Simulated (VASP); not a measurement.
# PaAs2 in VASP: single point with LDA

Aim: the single point of PaAs2 with LDA.

Program: VASP 6.6.1. These are calculated values, not measurements. Logs are shortened: lines on timing, memory, paths and dates and some standing lists are left out, and cuts for length are marked.

## (1) The cell of the first run

The cell holds a disordered packing, 6 atoms: a = 5.231 Å, b = 5.147 Å, c = 5.094 Å, α = 80.08°, β = 75.47°, γ = 81.24°.

## (2) Single point, LDA

The input, INCAR:

```
SYSTEM = PaAs2
ALGO     = Fast           ! electronic algorithm
EDIFF    = 1E-6           ! SCF threshold, eV
ENCUT    = 520            ! plane-wave cutoff, eV
GGA      = CA             ! functional
ISIF     = 2              ! what is computed and relaxed
ISMEAR   = 0              ! smearing method
LASPH    = .TRUE.         ! aspherical terms in the spheres
LCHARG   = .FALSE.        ! write CHGCAR
LREAL    = .FALSE.        ! projectors in reciprocal space
LWAVE    = .FALSE.        ! write WAVECAR
NBANDS   = 32             ! bands
NELM     = 80             ! most SCF steps
PREC     = Accurate       ! precision mode
SIGMA    = 0.017          ! smearing width, eV
```

The input, KPOINTS:

```
Automatic mesh
0
Gamma
  4 4 4
  0 0 0.5
```

The input, POSCAR:

```
PaAs2
1.0
    5.1910030000      0.1454080000      0.6251870000
    0.4751790000      4.9084150000      1.4733240000
    0.7031870000     -0.6494440000      5.0032550000
As Pa
4 2
Direct
    0.0671120000      0.1982520000      0.0499190000
    0.6969200000      0.5421690000      0.3733350000
    0.4212430000      0.1338080000      0.4420770000
    0.4198040000      0.4941480000      0.9067570000
    0.1549380000      0.6755650000      0.4632190000
    0.6582710000      0.9575530000      0.9139090000
```

Potentials or basis: VASP PAW LDA potentials, release 64 (As, Pa).

The run is started by

```
$ cat potpaw_LDA.64/As/POTCAR potpaw_LDA.64/Pa/POTCAR > POTCAR
$ mpirun -np 1 vasp_std > vasp.out
```

OUTCAR:

```text
SYSTEM = PaAs2
   EDIFF = 1E-6
   ENCUT = 520
   GGA = CA
   ISIF = 2
   ISMEAR = 0
   LASPH = .TRUE.
   LREAL = .FALSE.
   NELM = 80
   PREC = Accurate

 ion  position               nearest neighbor table
   1  0.067  0.198  0.050-   4 2.46   2 2.82   6 2.90   6 3.10   5 3.17
   2  0.697  0.542  0.373-   3 2.65   4 2.73   5 2.75   5 2.75   1 2.82   6 2.91
   3  0.421  0.134  0.442-   2 2.65   5 2.89   6 2.90   6 2.92   5 2.93
   4  0.420  0.494  0.907-   1 2.46   2 2.73   6 2.85   6 2.86   5 2.89   5 3.06
   5  0.155  0.676  0.463-   2 2.75   2 2.75   4 2.89   3 2.89   3 2.93   4 3.06   1 3.17   6 3.34
                             6 3.60
   6  0.658  0.958  0.914-   4 2.85   4 2.86   3 2.90   1 2.90   2 2.91   3 2.92   1 3.10   5 3.34
                             5 3.60

  LATTYP: Found a triclinic cell.
 ALAT       =     5.0939974540
 B/A-ratio  =     1.2406349467
 C/A-ratio  =     1.0103554615
 COS(alpha) =     0.0127998670
 COS(beta)  =     0.1723204314
 COS(gamma) =     0.5984228948

  Lattice vectors:

 A1 = (  -0.7031870000,   0.6494440000,  -5.0032550000)
 A2 = (   4.4878160000,   0.7948520000,  -4.3780680000)
 A3 = (  -0.4751790000,  -4.9084150000,  -1.4733240000)

Analysis of symmetry for initial positions (statically):
=====================================================================
 Subroutine PRICEL returns:
 Original cell was already a primitive cell.

 Routine SETGRP: Setting up the symmetry group for a
 triclinic supercell.

 Subroutine GETGRP returns: Found  1 space group operations
 (whereof  1 operations were pure point group operations)
 out of a pool of  2 trial point group operations.

The static configuration has the point symmetry C_1 .

Analysis of symmetry for dynamics (positions and initial velocities):
=====================================================================
 Subroutine PRICEL returns:
 Original cell was already a primitive cell.

 Routine SETGRP: Setting up the symmetry group for a
 triclinic supercell.

 Subroutine GETGRP returns: Found  1 space group operations
 (whereof  1 operations were pure point group operations)
 out of a pool of  2 trial point group operations.

The dynamic configuration has the point symmetry C_1 .

 Subroutine INISYM returns: Found  1 space group operations
 (whereof  1 operations are pure point group operations),
 and found     1 'primitive' translations

----------------------------------------------------------------------------------------

                                     Primitive cell

  volume of cell :     129.9020

  direct lattice vectors                    reciprocal lattice vectors
     5.191003000  0.145408000  0.625187000     0.196416407 -0.010326392 -0.028945932
     0.475179000  4.908415000  1.473324000    -0.008726092  0.196550316  0.026739492
     0.703187000 -0.649444000  5.003255000    -0.021973820 -0.056588435  0.195612793

  length of vectors
     5.230536724  5.146748148  5.093997454     0.198806203  0.198552693  0.204815684

  position of ions in fractional coordinates (direct lattice)
     0.067112000  0.198252000  0.049919000
     0.696920000  0.542169000  0.373335000
     0.421243000  0.133808000  0.442077000
     0.419804000  0.494148000  0.906757000
     0.154938000  0.675565000  0.463219000
     0.658271000  0.957553000  0.913909000

  ion indices of the primitive-cell ions
   primitive index   ion index
                 1           1
                 2           2
                 3           3
                 4           4
                 5           5
                 6           6

----------------------------------------------------------------------------------------

 KPOINTS: Automatic mesh

Automatic generation of k-mesh.
 Grid dimensions read from file:
 generate k-points for:    4    4    4

 Generating k-lattice:

  Cartesian coordinates                     Fractional coordinates (reciprocal lattice)
     0.049104102 -0.002581598 -0.007236483     0.250000000 -0.000000000 -0.000000000
    -0.002181523  0.049137579  0.006684873     0.000000000  0.250000000  0.000000000
    -0.005493455 -0.014147109  0.048903198    -0.000000000  0.000000000  0.250000000

  Length of vectors
     0.049701551  0.049638173  0.051203921

  Shift w.r.t. Gamma in fractional coordinates (k-lattice)
     0.000000000  0.000000000  0.500000000

 Subroutine IBZKPT returns following result:
 ===========================================

 Found     32 irreducible k-points:

 Following reciprocal coordinates:
            Coordinates               Weight
 -0.000000 -0.000000  0.125000      2.000000
  0.250000 -0.000000  0.125000      2.000000
  0.500000 -0.000000  0.125000      2.000000
 -0.250000  0.000000  0.125000      2.000000
  0.000000  0.250000  0.125000      2.000000
  0.250000  0.250000  0.125000      2.000000
[... 16 lines left out ...]
  0.500000  0.250000  0.375000      2.000000
 -0.250000  0.250000  0.375000      2.000000
 [... further k-points ...]
   k-points           NKPTS =     32   k-points in BZ     NKDIM =     32   number of bands    NBANDS=     32
   number of dos      NEDOS =    301   number of ions     NIONS =      6
   total plane-waves  NPLWV =  64000
   dimension x,y,z NGX =    40 NGY =   40 NGZ =   40
   dimension x,y,z NGXF=    80 NGYF=   80 NGZF=   80
   ions per type =               4   2
   NGX,Y,Z   is equivalent  to a cutoff of  12.71, 12.92, 13.05 a.u.
   NGXF,Y,Z  is equivalent  to a cutoff of  25.43, 25.84, 26.11 a.u.
 SYSTEM =  PaAs2
   PREC   = accura    normal or accurate (medium, high low for compatibility)
   ISTART =      0    job   : 0-new  1-cont  2-samecut
   ICHARG =      2    charge: 1-file 2-atom 10-const
   ISPIN  =      1    spin polarized calculation?
   LNONCOLLINEAR =      F non collinear calculations
   LSORBIT =      F    spin-orbit coupling
   LASPH  =      T    aspherical Exc in radial PAW
   ENCUT  =  520.0 eV  38.22 Ry    6.18 a.u.   9.73  9.57  9.47*2*pi/ulx,y,z
   NELM   =     80;   NELMIN=  2; NELMDL= -5     # of ELM steps
   EDIFF  = 0.1E-05   stopping-criterion for ELM
   LREAL  =      F    real-space projection
   EDIFFG = 0.1E-04   stopping-criterion for IOM
   NSW    =      0    number of steps for IOM
   IBRION =     -1    ionic relax: 0-MD 1-quasi-New 2-CG
   NFREE  =      0    steps in history (QN), initial steepest desc. (CG)
   ISIF   =      2    stress and relaxation
   ISYM   =      2    0-nonsym 1-usesym 2-fastsym
   POTIM  = 0.5000    time-step for ionic-motion
   TEBEG  =    0.0;   TEEND  =   0.0 temperature during run
   PSTRESS=    0.0 pullay stress
   NELECT =      46.0000    total number of electrons
   NUPDOWN=      -1.0000    fix difference up-down
   EMIN   =  10.00;   EMAX   =-10.00  energy-range for DOS
   EFERMI =   0.00;   METHOD = LEGACY
   ISMEAR =     0;   SIGMA  =   0.02  broadening in eV -4-tet -1-fermi 0-gaus
   EFERMI_NEDOS =   21; number of points for ismear=-14 and -15
   IALGO  =     68    algorithm
   IMIX   =      4    mixing-type and parameters
     AMIX     =   0.40;   BMIX     =  1.00
     AMIX_MAG =   1.60;   BMIX_MAG =  1.00
  volume/ion in A,a.u.               =      21.65       146.10
  Fermi-wavevector in a.u.,A,eV,Ry     =   1.158214  2.188707 18.251664  1.341459
  Thomas-Fermi vector in A             =   2.294818
   LORBIT       =      0    0 simple, 1 ext, 2 COOP (PROOUT), +10 PAW based schemes
   GGA     = CA    functional components
   LHFCALC =     F    Hartree Fock is set to
   AEXX    =    0.0000 exact exchange contribution
   IVDW    =     0    specifies the selected vdW correction
   LEPSILON=     F    determine dielectric tensor
   LRPA    =     F    only Hartree local field effects (RPA)
 non-spin polarized calculation
 RMM-DIIS sequential band-by-band and
 Gauss-broadening in eV      SIGMA  =   0.02
  energy-cutoff  :      520.00
  volume of cell :      129.90
 maximum number of plane-waves:      3519
 NGX is ok and might be reduce to    40
   NGX = 19   NGY = 19   NGZ = 19

 number of electron      46.0000000 magnetization

 Free energy of the ion-electron system (eV)
  ---------------------------------------------------
  ext. energy  EPLUGINS =         0.00000000
  ---------------------------------------------------
  free energy    TOTEN  =       -43.49491834 eV

  energy without entropy =      -43.49463549  energy(sigma->0) =      -43.49477692

 E-fermi :   8.6911     XC(G=0): -11.1836

 val. band max:        8.6695722359   @ k =   0.2500  -0.2500   0.3750
 cond. band min:       8.7106769329   @ k =   0.0000   0.5000   0.3750
 fundamental gap:      0.0411046970
 Fermi energy:         8.6911456860

 k-point     1 :      -0.0000   -0.0000    0.1250
  band No.  band energies     occupation
      1     -33.2802      2.00000
      2     -33.1543      2.00000
      3     -10.6168      2.00000
      4     -10.1112      2.00000
      5     -10.0406      2.00000
      6      -9.9489      2.00000
[... 24 lines left out ...]
     31       9.7105      0.00000
     32       9.8671      0.00000

 k-point     2 :       0.2500   -0.0000    0.1250
  band No.  band energies     occupation
      1     -33.2785      2.00000
      2     -33.1556      2.00000
      3     -10.6555      2.00000
      4     -10.1513      2.00000
      5     -10.0820      2.00000
      6      -9.9641      2.00000
[... 24 lines left out ...]
     31       9.6999      0.00000
     32       9.8142      0.00000
[... 733 lines left out ...]
     31       9.6120      0.00000
     32       9.8058      0.00000

 k-point    24 :      -0.2500    0.2500    0.3750
  band No.  band energies     occupation
      1     -33.2629      2.00000
      2     -33.1701      2.00000
      3     -10.5888      2.00000
      4     -10.3349      2.00000
      5     -10.2138      2.00000
      6      -9.9043      2.00000
[... 24 lines left out ...]
     31       9.6016      0.00000
     32       9.8233      0.00000

 [... further k-points ...]

------------------------ aborting loop because EDIFF is reached ----------------------------------------

  FORCE on cell =-STRESS in cart. coord.  units (eV):
  Direction    XX          YY          ZZ          XY          YZ          ZX
  --------------------------------------------------------------------------------------
  -------------------------------------------------------------------------------------
  Total        5.4241948     -2.3905075      0.6296194      0.2598346      0.6494980     -0.3880566
  in kB       66.9005780    -29.4838849      7.7655587      3.2047305      8.0107362     -4.7861873
  external PRESSURE =      15.0607506 kB  Pullay stress =       0.0000000 kB

 VOLUME and BASIS-vectors are now :
 -----------------------------------------------------------------------------
  energy-cutoff  :      520.00
  volume of cell :      129.90
      direct lattice vectors                 reciprocal lattice vectors
     5.191003000  0.145408000  0.625187000     0.196416407 -0.010326392 -0.028945932
     0.475179000  4.908415000  1.473324000    -0.008726092  0.196550316  0.026739492
     0.703187000 -0.649444000  5.003255000    -0.021973820 -0.056588435  0.195612793

 POSITION                                       TOTAL-FORCE (eV/Angst)
 -----------------------------------------------------------------------------------
      0.47769      0.95044      0.58380        -0.945711     -0.640943     -0.163511
      4.13787      2.52007      3.10239         1.540324      0.732926      0.456723
      2.56112      0.43093      2.67232        -0.022705     -0.639055      0.210872
      3.05163      1.89764      5.52723        -0.040283      0.541391      0.342299
      1.45103      3.03765      3.40979        -0.235298     -0.259250     -0.686754
      4.51474      4.20225      6.39485        -0.296327      0.264931     -0.159629
 -----------------------------------------------------------------------------------
    total drift:                                0.001019      0.000016     -0.001523

  FREE ENERGIE OF THE ION-ELECTRON SYSTEM (eV)
  ---------------------------------------------------
  free  energy   TOTEN  =       -43.4949183395 eV

  energy  without entropy=      -43.4946354946  energy(sigma->0) =      -43.49477692
```

Wall time 7.4 min (1 thread of AMD EPYC 7R43 (Zen 3), shared host); peak memory 0.25 GiB.

Results:

| Property | Result |
| --- | --- |
| Free energy | -43.4949 eV |
| Pressure | 1.5 GPa |
| Largest force | 1.766 eV/Å |
| Band gap on the k mesh | zero (bands 23 and 24 overlap by 0.16 eV) |

Forces on the atoms (eV/Å):
```
As  -0.946 -0.641 -0.164
As   1.540  0.733  0.457
As  -0.023 -0.639  0.211
As  -0.040  0.541  0.342
Pa  -0.235 -0.259 -0.687
Pa  -0.296  0.265 -0.160
```

Stress tensor (GPa, compression positive):
```
 6.69  0.32 -0.48
 0.32 -2.95  0.80
-0.48  0.80  0.78
```

Caveat: spin-orbit coupling is left out, which moves the levels of the heavy elements.

The gap in the log of VASP goes by the Fermi energy; the results here count the filled bands.